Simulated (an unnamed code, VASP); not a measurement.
**AlN in VASP and in the unnamed code**

```
Al N
1.0
     3.27571    0.00000    0.00000
    -1.63786    2.83685    0.00000
     0.00000    0.00000    4.10049
Al N
2 2
Direct
  0.33333 0.66667 0.00000
  0.66667 0.33333 0.50000
  0.33333 0.66667 0.50000
  0.66667 0.33333 0.00000
```

Alike in both runs: functional LDA; k mesh 9 × 9 × 6; occupations gaussian, width 0.02 eV; no spin polarisation.

The unnamed code relaxed the structure, and its values are those at the end. VASP's run is a single point on that final structure, the one shown.

|  | VASP | unnamed code |
| --- | --- | --- |
| version | VASP 6.6.1 | unnamed code |
| potentials or method | VASP PAW LDA potentials, release 64 (Al, N), cutoff 600 eV | scalar-relativistic, plane waves, PAW |
| valence electrons in the cell | 16 | 16 |

The unnamed code gave:

```
gap on the k mesh at the Fermi level (eV) : 3.62
least direct gap on the mesh (eV)         : 3.62
pressure (GPa)                            : 0.0
```

Which values does VASP return?

gap on the k mesh at the Fermi level (eV): 3.63; least direct gap on the mesh (eV): 3.63; pressure (GPa): 0.5.

LDA's correlation is that of Perdew and Zunger in VASP and of Perdew and Wang (1992) in the unnamed code.

How long it took:

- unnamed code: 2.4 s of wall time on 4 threads of an AMD EPYC 9R45 (Zen 5), started by `dft run input.yaml --threads 4 --pin off --max-ram 10240MiB --backend cpu --events-out ev --progress --plain --runs-dir out`.

Each run was timed once on a host shared with other jobs, which can slow it. The unnamed code's time covers its whole relaxation, of 12 steps. The unnamed code was a development build.
